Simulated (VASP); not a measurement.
Here is a VASP 6.6.1 calculation.

INCAR

```
SYSTEM = Li3H2
ALGO = Normal
EDIFF = 1E-6
ENCUT = 750
GGA = PE
GGA_COMPAT = .False.
ISIF = 2
ISMEAR = 0
LASPH = .True.
LCHARG = .False.
LREAL = .False.
LWAVE = .False.
NBANDS = 14
NELM = 120
PREC = Accurate
SIGMA = 0.1
```

The input KPOINTS:

```
k-points
0
Gamma
  6 6 6
  0 0 0
```

POSCAR

```
Li3H2
1.0
   -1.8231137991      1.8231137991      4.7338299860
    1.8231137991     -1.8231137991      4.7338299860
    1.8231137991      1.8231137991     -4.7338299860
Li H
3 2
Direct
    0.2500000000      0.7500000000      0.5000000000
    0.7500000000      0.2500000000      0.5000000000
    0.5000000000      0.5000000000      0.0000000000
    0.3061968203      0.3061968203      0.0000000000
    0.6938031797      0.6938031797      0.0000000000
```

Potentials or basis: VASP PAW PBE potentials, release 64 (Li_sv, H).

The run is started by

```console
$ cat potpaw_PBE.64/Li_sv/POTCAR potpaw_PBE.64/H/POTCAR > POTCAR
$ mpirun -np 1 vasp_std > vasp.out
```

Problem. What does it give for the largest force?

Solution. 0.004 eV/Å.

Problem. Estimate the pressure.

Solution. 0.0 GPa.

Forces on the atoms (eV/Å):
```
Li   0.000  0.000  0.000
Li   0.000  0.000  0.000
Li   0.000  0.000  0.000
H    0.000  0.000  0.004
H    0.000  0.000 -0.004
```

Timing: the PBE single point behind this (5 atoms in its input) took 2.1 min of wall time on one MPI rank of Intel Xeon 8481C. The host was shared with other jobs, which can slow a run.
